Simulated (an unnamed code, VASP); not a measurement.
# Si in VASP and in the unnamed code

Contents of INCAR:

```
SYSTEM = Si
PREC = Accurate
ENCUT = 520
EDIFF = 1E-6
ISMEAR = 0
SIGMA = 0.05
LREAL = .False.
LASPH = .True.
NELM = 80
ALGO = Normal
ISIF = 2
LWAVE = .False.
LCHARG = .False.
NBANDS = 16
```

KPOINTS

```
Automatic mesh
0
Gamma
  10 10 6
  0 0 0
```

File POSCAR:

```
Si
1.0
    0.0000000000     -2.7007989451     -2.7007989451
    0.0000000000      2.7007989451     -2.7007989451
    5.2757406594      0.0000000000      0.0000000000
Si
4
Direct
    0.5000000000      0.5000000000     -0.0061093033
    0.0000000000      0.0000000000      0.5061093033
    0.0000000000      0.5000000000      0.2500000000
    0.5000000000      0.0000000000      0.7500000000
```

Input for the unnamed code:

```yaml
crystal:
  lattice:
    - [0.0, -2.7007989451, -2.7007989451]
    - [0.0, 2.7007989451, -2.7007989451]
    - [5.2757406594, 0.0, 0.0]
  atoms:
    - { symbol: Si, position: [0.5, 0.5, -0.0061093033] }
    - { symbol: Si, position: [0.0, 0.0, 0.5061093033] }
    - { symbol: Si, position: [0.0, 0.5, 0.25] }
    - { symbol: Si, position: [0.5, 0.0, 0.75] }
basis:
  ecutwfc: 420
kpoints:
  mp_grid: { grid: [10, 10, 6] }
hamiltonian:
  xc: lda
  pseudopotentials: { kind: paw, paw: { folder: soft_1 } }
scf:
  occupations: { method: gaussian, width: 0.05 }
output:
  forces: true
  stress: true
  eigenvalues: true
```

Change from the starting cell: mode 6 frozen in at -0.033 Å, normal strain along x -0.0233.

Alike in both runs: task single point; functional LDA; k mesh 10 × 10 × 6; occupations gaussian, width 0.05 eV; no spin polarisation.

|  | VASP | unnamed code |
| --- | --- | --- |
| version | VASP 6.6.1 | unnamed code |
| potentials or method | VASP PAW LDA potentials, release 64 (Si), cutoff 520 eV | scalar-relativistic, plane waves, PAW |
| valence electrons in the cell | 16 | 16 |

VASP gave:

- gap on the k mesh at the Fermi level (eV): 0.18
- least direct gap on the mesh (eV): 0.32
- pressure (GPa): 2.5
- traceless stress, the component that is largest in VASP (GPa): 1.35
- rms of the force components (eV/Å): 0.233

Q: What did the unnamed code give for the same quantities?

A: gap on the k mesh at the Fermi level (eV): 0.18; least direct gap on the mesh (eV): 0.32; pressure (GPa): 2.4; traceless stress, the component that is largest in VASP (GPa): 1.35; rms of the force components (eV/Å): 0.233.

LDA's correlation is that of Perdew and Zunger in VASP and of Perdew and Wang (1992) in the unnamed code. Atom by atom the forces differ by 0.000 eV/Å (rms over components).

Time and hardware:

|  | VASP | unnamed code |
| --- | --- | --- |
| wall time | not given | 17 s |
| run on | 1 core | 1 thread |
| processor | Intel Xeon Platinum 8488C (Sapphire Rapids) | Arm Neoverse N1 |
| launch command | `mpirun -np 1 vasp_std > vasp.out` | `dft run input.yaml --threads 1 --pin off --max-ram 2048MiB --backend cpu --events-out ev --progress --plain --runs-dir out` |

Each run was timed once on a host shared with other jobs, which can slow it. A run may also have computed things that aren't shown. The unnamed code was a development build. These times show the scale of the cost.
